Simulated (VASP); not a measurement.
A run of VASP 6.6.1 is set up as follows.

INCAR

```
PREC     = Accurate       # precision mode
ENCUT    = 700            # plane-wave cutoff, eV
EDIFF    = 1E-6           # SCF threshold, eV
ISMEAR   = -1             # smearing method
SIGMA    = 0.05           # smearing width, eV
LREAL    = Auto         
LASPH    = T              # aspherical terms in the spheres
NELM     = 120            # most SCF steps
ALGO     = Normal         # electronic algorithm
ISIF     = 2              # what is computed and relaxed
LWAVE    = F              # write WAVECAR
LCHARG   = T              # write CHGCAR
GGA      = PS             # functional
LELF     = T              # ELF
LVHAR    = T            
NBANDS   = 534            # bands
ISYM     = -1           
GGA_COMPAT= F            
KPAR     = 1
```

The input KPOINTS:

```
explicit points
1
Reciprocal
  0.25000000   0.25000000   0.25000000 1
```

Contents of POSCAR:

```
AlGa3O6
1.0
   12.1612350000      0.0000000000     -0.0068180000
    0.0000000000      9.0456920000      0.0000000000
   -2.7457890000      0.0000000000     11.2016240000
Ga Al O
36 12 72
Direct
    0.4119930000      0.1659660000      0.1040830000
    0.4070770000      0.1695050000      0.6050350000
    0.4098010000      0.4961820000      0.1024470000
    0.4099480000      0.8357610000      0.0997840000
    0.1597770000      0.1660140000      0.6596420000
    0.1579450000      0.4973750000      0.1570590000
[... 112 lines left out ...]
    0.9961720000      0.8326500000      0.1257310000
    0.9940660000      0.8358090000      0.6281640000
```

Potentials or basis: VASP PAW PBE potentials, release 64 (Ga_d, Al, O).

Command:

```console
$ cat potpaw_PBE.64/Ga_d/POTCAR potpaw_PBE.64/Al/POTCAR potpaw_PBE.64/O/POTCAR > POTCAR
$ mpirun -np 4 vasp_std > vasp.out
```

Predict the largest force.

2.147 eV/Å.

What does it give for the pressure?

0.9 GPa.

Stress tensor (GPa, compression positive):
```
 0.64 -0.03  0.01
-0.03  1.46 -0.17
 0.01 -0.17  0.75
```

Caveat: the PAW data sets were made with another functional, which shifts forces and pressure a little.

Cost: the PBEsol single point behind this (120 atoms in its input) took 15 min on 4 MPI ranks of Intel Xeon Platinum 8559C (Emerald Rapids). The host was shared with other jobs.
